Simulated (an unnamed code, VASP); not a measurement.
## Rb2Ag in VASP and in the unnamed code

```
Rb Ag
1.0
     4.35550    0.00000    0.00000
     0.00000    4.35550    0.00000
     0.00000    0.00000    6.00277
Rb Ag
2 1
Cartesian
  2.1778 2.1778 0.0000
  0.0000 0.0000 3.0014
  0.0000 0.0000 0.0000
```

Alike in both runs: task relaxation of cell and atoms; functional PBE; k mesh 4 × 4 × 4; occupations gaussian, width 0.1 eV; no spin polarisation.

```csv
,VASP,unnamed code
version,VASP 6.6.1,unnamed code
potentials or method,"VASP PAW PBE potentials, release 64 (Rb_sv, Ag), cutoff 600 eV","scalar-relativistic, plane waves, PAW"
valence electrons in the cell,29,37
```

VASP gave:

* gap on the k mesh at the Fermi level, each at its own relaxed structure (eV): none
* relaxed volume (Å³/atom): 63.13
* relaxed cell length with the largest relative difference (Å): 7.338

Task: Which values does the unnamed code return?

Result: gap on the k mesh at the Fermi level, each at its own relaxed structure (eV): none; relaxed volume (Å³/atom): 62.87; relaxed cell length with the largest relative difference (Å): 7.279.

A gap of «none» marks a metal or a gap that the smearing closes. VASP's potentials hold 29 valence electrons a cell and the unnamed code's 37, so a difference there can come from the potentials and not from the codes.

The k mesh is coarse, so the values compare programs but aren't converged. Noted on VASP's run: the volume moved by over 15 %.

Cost of the runs:

- unnamed code: 29 s of wall time on 1 thread of an Intel Xeon Platinum 8259CL (Skylake/Cascade Lake), started by `dft run input.yaml --threads 1 --pin off --max-ram 2048MiB --backend cpu --events-out ev --progress --plain --runs-dir out`.

Each time is that of a single run on a host shared with other jobs, which can slow it. The unnamed code's time covers its whole relaxation, of 9 steps. The unnamed code was a development build.
